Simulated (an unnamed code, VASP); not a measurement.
## Cr: VASP beside the unnamed code

The input INCAR:

```
SYSTEM = Cr
PREC = Accurate
ENCUT = 520
EDIFF = 1E-6
ISMEAR = -1
SIGMA = 0.05
LREAL = .False.
LASPH = .True.
NELM = 150
ALGO = Normal
ISIF = 2
LWAVE = .False.
LCHARG = .False.
ISPIN = 2
MAGMOM = 2.598 -2.598
LORBIT = 11
LMAXMIX = 4
GGA = PE
NBANDS = 23
```

File KPOINTS:

```
regular mesh
0
Gamma
  17 17 17
  0 0 0
```

Contents of POSCAR:

```
Cr
1.0
    0.0000000000      2.6245402638      2.6245402638
    2.6245402638      0.0000000000      2.6245402638
    2.6245402638      2.6245402638      0.0000000000
Cr
2
Direct
    0.1250000000      0.1250000000      0.1250000000
    0.8750000000      0.8750000000      0.8750000000
```

Input for the unnamed code:

```yaml
crystal:
  lattice:
    - [0.0, 2.6245402638, 2.6245402638]
    - [2.6245402638, 0.0, 2.6245402638]
    - [2.6245402638, 2.6245402638, 0.0]
  atoms:
    - { symbol: Cr, position: [0.125, 0.125, 0.125], spin: 2.598 }
    - { symbol: Cr, position: [0.875, 0.875, 0.875], spin: -2.598 }
hamiltonian:
  xc: pbe
  pseudopotentials:
    kind: paw
    paw:
      Cr: "pseudopotentials/Cr.paw"
basis:
  ecutwfc: 420
  fft_grid_basis: typed
kpoints:
  mp_grid: { grid: [17, 17, 17], shift: [0, 0, 0] }
magnetization:
  spin_polarized: true
scf:
  occupations: { method: fermi_dirac, width: 0.05 }
output:
  stress: true
```

Alike in both runs: task single point; functional PBE; k mesh 17 × 17 × 17; occupations fermi-dirac, width 0.05 eV; collinear spin.

|  | VASP | unnamed code |
| --- | --- | --- |
| version | VASP 6.6.1 | unnamed code |
| potentials or method | VASP PAW PBE potentials, release 64 (Cr_pv) | plane waves (420 eV) with PAW, scalar-relativistic |
| plane-wave cutoff (eV) | 520 | 420 |
| valence electrons in the cell | 24 | 28 |

|  | VASP | unnamed code | unnamed code less VASP |
| --- | --- | --- | --- |
| pressure (GPa) | 4.0 | 3.6 | -0.35 |
| net moment per atom (μB) | 0.00 | 0.00 | 0.000 |
| size of the moment on the site where the two differ most (μB) | 2.59 | 2.33 | -0.253 |

Site moments also hang on the region over which each program counts them. With one functional, cell and mesh, what is left measures potentials, basis and numerics. VASP's potentials hold 24 valence electrons a cell and the unnamed code's 28, so a difference there can come from the potentials and not from the codes.
